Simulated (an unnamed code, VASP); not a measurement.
**One calculation of ZrS2, two programs**

```xyz
3
Lattice="3.6063 0.0000 0.0000 -1.8032 3.1231 0.0000 0.0000 0.0000 29.6000" Properties=species:S:1:pos:R:3 pbc="T T T"
S     0.0000    2.0821    7.0091
S     1.8032    1.0410    9.8909
Zr    0.0000    0.0000    8.4500
```

Alike in both runs: functional LDA; k mesh 12 × 12 × 1; occupations gaussian, width 0.03 eV; no spin polarisation.

The unnamed code relaxed the structure, and its values are those at the end. VASP's run is a single point on that final structure, the one shown.

|  | VASP | unnamed code |
| --- | --- | --- |
| version | VASP 6.6.1 | unnamed code |
| potentials or method | VASP PAW LDA potentials, release 64 (S, Zr_sv) | scalar-relativistic, plane waves, PAW |
| plane-wave cutoff (eV) | 400 | 420 |
| valence electrons in the cell | 24 | 24 |

The unnamed code gave:

- gap on the k mesh at the Fermi level (eV): 0.96
- least direct gap on the mesh (eV): 1.57
- rms of the force components (eV/Å): 0.000

Question: What did VASP give for the same quantities?

Answer: gap on the k mesh at the Fermi level (eV): 0.96; least direct gap on the mesh (eV): 1.56; rms of the force components (eV/Å): 0.008.

The unnamed code warns that its potentials were made for another functional, while VASP's fit it. LDA's correlation is that of Perdew and Zunger in VASP and of Perdew and Wang (1992) in the unnamed code. The unnamed code's warnings: slab cell height set, structure snapped to symmetry, xc potential rough in thin density.

Cost of the runs:

|  | unnamed code | VASP |
| --- | --- | --- |
| wall time | 12 s | not given |
| run on | 4 threads | 1 core |
| processor | Arm Neoverse V2 | Intel Xeon Platinum 8488C (Sapphire Rapids) |
| launch command | `dft run input.yaml --threads 4 --pin off --max-ram 11264MiB --backend cpu --events-out ev --progress --plain --runs-dir out` | `mpirun -np 1 vasp_std > vasp.out` |

Each run was timed once on a host shared with other jobs, which can slow it. The unnamed code's time covers its whole relaxation, of 5 steps. The unnamed code was a development build.
